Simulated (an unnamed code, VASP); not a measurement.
## InGaN2 in VASP and in the unnamed code

The input POSCAR:

```
InGaN2
1.0
    3.4218007085      0.0000000000      0.0000000000
   -1.7109003492      2.9633663356      0.0000000000
    0.0000000000      0.0000000000      5.5883797205
In Ga N
1 1 2
Direct
    0.0000000000      0.0000000000      0.9984020000
    0.6666666667      0.3333333333      0.4953560000
    0.6666666667      0.3333333333      0.1456170000
    0.0000000000      0.0000000000      0.6022240000
```

The input INCAR.step1:

```
SYSTEM = InGaN2
PREC = Accurate
ENCUT = 660
ISMEAR = 1
SIGMA = 0.0638
LREAL = .FALSE.
LASPH = .TRUE.
NELM = 120
NBANDS = 26
GGA = PE
ALGO = Normal
EDIFF = 1E-5
LWAVE = .TRUE.
LCHARG = .FALSE.
GGA_COMPAT = .FALSE.
```

Contents of INCAR.step2:

```
SYSTEM = InGaN2
PREC = Accurate
ENCUT = 660
EDIFF = 1E-6
ISMEAR = 1
SIGMA = 0.0638
LREAL = .FALSE.
LASPH = .TRUE.
NELM = 120
ALGO = Normal
ISIF = 2
LWAVE = .FALSE.
LCHARG = .FALSE.
METAGGA = R2SCAN
LMIXTAU = .TRUE.
NBANDS = 26
ISTART = 1
GGA_COMPAT = .FALSE.
```

File KPOINTS:

```
regular mesh
0
G
  6 6 3
  0 0 0
```

Input for the unnamed code:

```yaml
crystal:
  lattice:
    - [3.4218007085259465, 0.0, 0.0]
    - [-1.7109003492298596, 2.963366335595367, 0.0]
    - [0.0, 0.0, 5.588379720489147]
  atoms:
    - { symbol: In, position: [0.0, 0.0, 0.998402] }
    - { symbol: Ga, position: [0.6666666666666666, 0.3333333333333333, 0.495356] }
    - { symbol: "N", position: [0.6666666666666666, 0.3333333333333333, 0.145617] }
    - { symbol: "N", position: [0.0, 0.0, 0.602224] }
basis:
  ecutwfc: 600.0
kpoints:
  mp_grid:
    grid: [6, 6, 3]
hamiltonian:
  xc: r2scan
scf:
  n_extra_bands: 6
  convergence:
    dr2_threshold: 1.0e-06
  mixing:
    algorithm: anderson
    preconditioner: kerker_dos
  occupations:
    method: cold
    width: 0.15
output:
  stress: true
```

Alike in both runs: task single point; functional r2SCAN; k mesh 6 × 6 × 3; no spin polarisation.

```csv
,VASP,unnamed code
version,VASP 6.6.1,unnamed code
potentials or method,"VASP PAW PBE potentials, release 64 (In_d, Ga_d, N), cutoff 660 eV","plane waves, PAW"
occupations,"methfessel-paxton of order 1, width 0.0638 eV","cold, width 0.15 eV"
valence electrons in the cell,36,36
```

The unnamed code gave:

```
pressure (GPa) : -7.6
```

Question: Estimate VASP's values.

Answer: Pressure (GPa): -7.0.

VASP's potentials were made for PBE, not for r2SCAN. The unnamed code's warnings: stress scf threshold loose.
